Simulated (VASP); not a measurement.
Set up this calculation in VASP 6.6.1, as the native input.

```yaml
Task: single point
Functional: r2SCAN
Dispersion: D3(BJ)
Potentials_or_basis: VASP PAW PBE potentials, release 64 (Si, O)
Cutoff: 580 eV
k_mesh: 6 × 10 × 1
Occupations: gaussian, width 0.05 eV
Spin: no spin polarisation
Dipole_correction: yes
Further_INCAR_settings: ALGO = Normal; EDIFF = 1e-06; NBANDS = 30
```

System: SiO, a slab with vacuum.

```xyz
8
Lattice="4.4348 0.0000 0.0000 0.0000 2.6747 0.0000 0.0000 0.0000 21.7144" Properties=species:S:1:pos:R:3 pbc="T T T"
Si    0.7450    0.6687    6.6072
Si    2.9624    2.0061    4.5000
Si   -1.4724    0.2229   12.5644
Si    0.7450    1.5603   10.4572
O     1.7385    2.0061    5.8611
O    -0.4789    0.6687    5.2461
O    -0.4789    1.5603   11.8183
O    -2.6963    0.2229   11.2033
```

One way to write it, as run:

POSCAR

```
SiO
1.0
    4.4348229101      0.0000000000      0.0000000000
    0.0000000000      2.6747402367      0.0000000000
    0.0000000000      0.0000000000     21.7143812032
Si O
4 4
Direct
    0.1679831860      0.2500000000      0.3042771765
    0.6679831860      0.7500000000      0.2072359308
   -0.3320168140      0.0833333333      0.5786202741
    0.1679831860      0.5833333333      0.4815790284
    0.3920168140      0.7500000000      0.2699174868
   -0.1079831860      0.2500000000      0.2415956205
   -0.1079831860      0.5833333333      0.5442605844
   -0.6079831860      0.0833333333      0.5159387181
```

INCAR.step1

```
SYSTEM = SiO
PREC = Accurate
ENCUT = 580
ISMEAR = 0
SIGMA = 0.05
LREAL = .False.
LASPH = .True.
NELM = 120
LDIPOL = .True.
IDIPOL = 3
DIPOL = 0.5 0.5 0.393
NBANDS = 30
GGA = PE
ALGO = Normal
EDIFF = 1E-5
LWAVE = .True.
LCHARG = .False.
GGA_COMPAT = .False.
NELMDL = -8
```

INCAR.step2

```
SYSTEM = SiO
PREC = Accurate
ENCUT = 580
EDIFF = 1E-6
ISMEAR = 0
SIGMA = 0.05
LREAL = .False.
LASPH = .True.
NELM = 120
ALGO = Normal
ISIF = 2
LWAVE = .False.
LCHARG = .True.
LDIPOL = .True.
IDIPOL = 3
DIPOL = 0.5 0.5 0.393
METAGGA = R2SCAN
LMIXTAU = .True.
IVDW = 12
VDW_S6 = 1.0
VDW_S8 = 0.78981345
VDW_A1 = 0.49484001
VDW_A2 = 5.73083694
LELF = .True.
LVHAR = .True.
LVACPOTAV = .True.
NBANDS = 30
ISTART = 1
GGA_COMPAT = .False.
```

KPOINTS

```
Automatic mesh
0
Gamma
  6 10 1
  0 0 0
```

Potentials or basis: VASP PAW PBE potentials, release 64 (Si, O).

Command:

```console
$ cat potpaw_PBE.64/Si/POTCAR potpaw_PBE.64/O/POTCAR > POTCAR
$ cp INCAR.step1 INCAR
$ mpirun -np 1 vasp_std > vasp.out
$ cp INCAR.step2 INCAR
$ mpirun -np 1 vasp_std > vasp.out
```

It gave:

* Largest force: 0.474 eV/Å
* Band gap on the k mesh: 1.30 eV
* Dispersion energy per atom: -0.059 eV

Caveat: the PAW data sets were made with another functional, which shifts forces and pressure a little.

Run time: 17 min on 1 thread of Oxide Virtual Turin-like Processor, with other jobs on the host, peak memory 0.47 GiB.
